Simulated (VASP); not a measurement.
Here is a VASP 6.6.1 calculation.

File INCAR:

```
PREC     = Accurate       # precision mode
ENCUT    = 1000           # plane-wave cutoff, eV
EDIFF    = 1E-8           # SCF threshold, eV
ISMEAR   = -1             # smearing method
SIGMA    = 0.08           # smearing width, eV
LREAL    = False          # projectors in reciprocal space
LASPH    = True           # aspherical terms in the spheres
NELM     = 120            # most SCF steps
ALGO     = Normal         # electronic algorithm
ISIF     = 2              # what is computed and relaxed
LWAVE    = False          # write WAVECAR
LCHARG   = False          # write CHGCAR
GGA      = CA             # functional
LEFG     = True         
NBANDS   = 11             # bands
GGA_COMPAT= False
```

The input KPOINTS:

```
regular mesh
0
Gamma
  20 20 20
```

File POSCAR:

```
C
1.0
    0.0000000000      1.7834000000      1.7477320000
    1.7834000000      0.0000000000      1.7477320000
    1.7834000000      1.7834000000      0.0000000000
C
2
Direct
    0.5000000000      0.5000000000      0.5000000000
    0.7500000000      0.7500000000      0.7500000000
```

Potentials or basis: VASP PAW LDA potentials, release 64 (C_h).

The run is started by

```sh
$ cat potpaw_LDA.64/C_h/POTCAR > POTCAR
$ mpirun -np 1 vasp_std > vasp.out
```

Task: Predict the pressure.

Result: -3.3 GPa.

Task: Predict the band gap on the k mesh.

Result: 3.63 eV (least direct gap 5.24 eV).

Stress tensor (GPa, compression positive):
```
-9.52  0.00  0.00
 0.00 -9.52  0.00
 0.00  0.00  9.19
```

Caveat: the cell differs from its parent crystal (zz strain of -2 %); the stress differs along the axes, from -10 to 9 GPa; without QUAD_EFG the Cq values of the log hold for a quadrupole moment of 1 mb, not for the nuclei. A k mesh can miss the band edges.

Run time: the VASP run behind this (2 atoms in its input) took 1.9 min on one MPI rank of Intel Xeon Platinum 8488C (Sapphire Rapids). The host was shared, so the time is rough.
